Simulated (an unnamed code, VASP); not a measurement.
# Two plane-wave programs on K3Te2

Contents of INCAR:

```
PREC = Accurate
ENCUT = 500
EDIFF = 1E-7
ISMEAR = 0
SIGMA = 0.02
LREAL = False
LASPH = True
NELM = 120
ALGO = Normal
ISIF = 3
LWAVE = False
LCHARG = False
GGA = PE
IBRION = 2
NSW = 100
EDIFFG = -0.01
GGA_COMPAT = False
NELMIN = 4
```

KPOINTS

```
Automatic mesh
0
Gamma
  6 6 6
```

Contents of POSCAR:

```
K3Te2
1.0
    4.9024475740      2.8304294265      5.0206362894
   -4.9024475740      2.8304294265      5.0206362894
    0.0000000000     -5.6608588531      5.0206362894
K Te
6 4
Direct
    0.0535270764      0.4464729236      0.7500000000
    0.7500000000      0.0535270764      0.4464729236
    0.4464729236      0.7500000000      0.0535270764
    0.9464729236      0.5535270764      0.2500000000
    0.2500000000      0.9464729236      0.5535270764
    0.5535270764      0.2500000000      0.9464729236
    0.8793737172      0.8793737172      0.8793737172
    0.6206262828      0.6206262828      0.6206262828
    0.1206262828      0.1206262828      0.1206262828
    0.3793737172      0.3793737172      0.3793737172
```

Input for the unnamed code:

```yaml
crystal:
  lattice:
    - [4.902447574, 2.8304294265, 5.0206362894]
    - [-4.902447574, 2.8304294265, 5.0206362894]
    - [0.0, -5.6608588531, 5.0206362894]
  atoms:
    - { symbol: K, position: [0.0535270764, 0.4464729236, 0.75] }
    - { symbol: K, position: [0.75, 0.0535270764, 0.4464729236] }
    - { symbol: K, position: [0.4464729236, 0.75, 0.0535270764] }
    - { symbol: K, position: [0.9464729236, 0.5535270764, 0.25] }
    - { symbol: K, position: [0.25, 0.9464729236, 0.5535270764] }
    - { symbol: K, position: [0.5535270764, 0.25, 0.9464729236] }
    - { symbol: Te, position: [0.8793737172, 0.8793737172, 0.8793737172] }
    - { symbol: Te, position: [0.6206262828, 0.6206262828, 0.6206262828] }
    - { symbol: Te, position: [0.1206262828, 0.1206262828, 0.1206262828] }
    - { symbol: Te, position: [0.3793737172, 0.3793737172, 0.3793737172] }
basis:
  ecutwfc: 420
kpoints:
  mp_grid: { grid: [6, 6, 6] }
hamiltonian:
  xc: pbe
scf:
  occupations: { method: gaussian, width: 0.02 }
output:
  forces: true
  stress: true
  eigenvalues: true
relax:
  adjacent_minimum: "off"
  f_tol: 0.01
  max_steps: 80
  cell: { stress_tol: 0.05 }
```

Alike in both runs: task relaxation of cell and atoms; functional PBE; k mesh 6 × 6 × 6; occupations gaussian, width 0.02 eV; no spin polarisation.

|  | VASP | unnamed code |
| --- | --- | --- |
| version | VASP 6.6.1 | unnamed code |
| potentials or method | VASP PAW PBE potentials, release 64 (K_sv, Te) | scalar-relativistic, plane waves, PAW |
| plane-wave cutoff (eV) | 500 | 420 |
| valence electrons in the cell | 78 | 118 |

```tsv
	VASP	unnamed code	unnamed code less VASP
gap on the k mesh at the Fermi level, each at its own relaxed structure (eV)	none	none	-
relaxed volume (Å³/atom)	41.92	41.88	-0.041
relaxed length of the cell vector where the two differ most in proportion (Å)	7.573	7.571	-0.0021
```

A gap of «none» marks a metal or a gap that the smearing closes. VASP's potentials hold 78 valence electrons a cell and the unnamed code's 118, so a difference there can come from the potentials and not from the codes.

Spin-orbit coupling is off throughout.

Run times:

- unnamed code: 109 s of wall time on 1 thread of an Intel Xeon 6975P-C (Granite Rapids), started by `dft run input.yaml --threads 1 --pin off --max-ram 2560MiB --backend cpu --events-out ev --progress --plain --runs-dir out`.

Each time is that of a single run on a host shared with other jobs, which can slow it. The unnamed code's time covers its whole relaxation, of 3 steps. The unnamed code was a development build. These times show the scale of the cost.
